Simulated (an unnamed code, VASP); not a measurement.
**Two plane-wave programs on NaRu12**

```
Ru Na
1.0
     5.40000    0.00000    0.00000
    -4.05000    7.01481    0.00000
     0.00000    0.00000    4.27680
Ru Na
12 1
Direct
  0.01583 0.99043 0.02738
  0.18875 0.22863 0.46619
  0.06565 0.37974 0.03141
  0.17778 0.56237 0.51759
  0.97836 0.65664 0.99687
  0.16575 0.88667 0.54204
  0.43434 0.94481 0.07117
  0.66342 0.24688 0.39910
  0.49728 0.32656 0.94495
  0.66569 0.55383 0.50125
  0.52225 0.66832 0.99467
  0.67210 0.86570 0.48990
  0.77358 0.12959 0.78034
```

Alike in both runs: functional PBE; dispersion D3(BJ); k mesh 4 × 3 × 4; occupations gaussian, width 0.15 eV; no spin polarisation.

The unnamed code relaxed the structure, and its values are those at the end. VASP's run is a single point on that final structure, the one shown.

```csv
,VASP,unnamed code
version,VASP 6.6.1,unnamed code
potentials or method,"VASP PAW PBE potentials, release 64 (Ru_pv, Na_pv)","scalar-relativistic, plane waves, PAW"
plane-wave cutoff (eV),520,420
valence electrons in the cell,175,201
```

The unnamed code gave:

```
rms of the force components (eV/Å) : 0.008
```

Problem. Estimate VASP's values.

Solution. rms of the force components (eV/Å): 0.027.

VASP's potentials hold 175 valence electrons a cell and the unnamed code's 201, so a difference there can come from the potentials and not from the codes.

The k mesh is coarse, so the values compare programs but aren't converged.

Run times:

|  | unnamed code | VASP |
| --- | --- | --- |
| wall time | 60 s | not given |
| run on | 4 threads | 1 core |
| processor | Intel Xeon Platinum 8488C (Sapphire Rapids) | Intel Xeon 8259CL |
| launch command | `dft run input.yaml --threads 4 --pin off --max-ram 10240MiB --backend cpu --events-out ev --progress --plain --runs-dir out` | `mpirun -np 1 vasp_std > vasp.out` |

Each time is that of a single run on a host shared with other jobs, which can slow it. The unnamed code's time covers its whole relaxation, of 10 steps. The unnamed code was a development build.
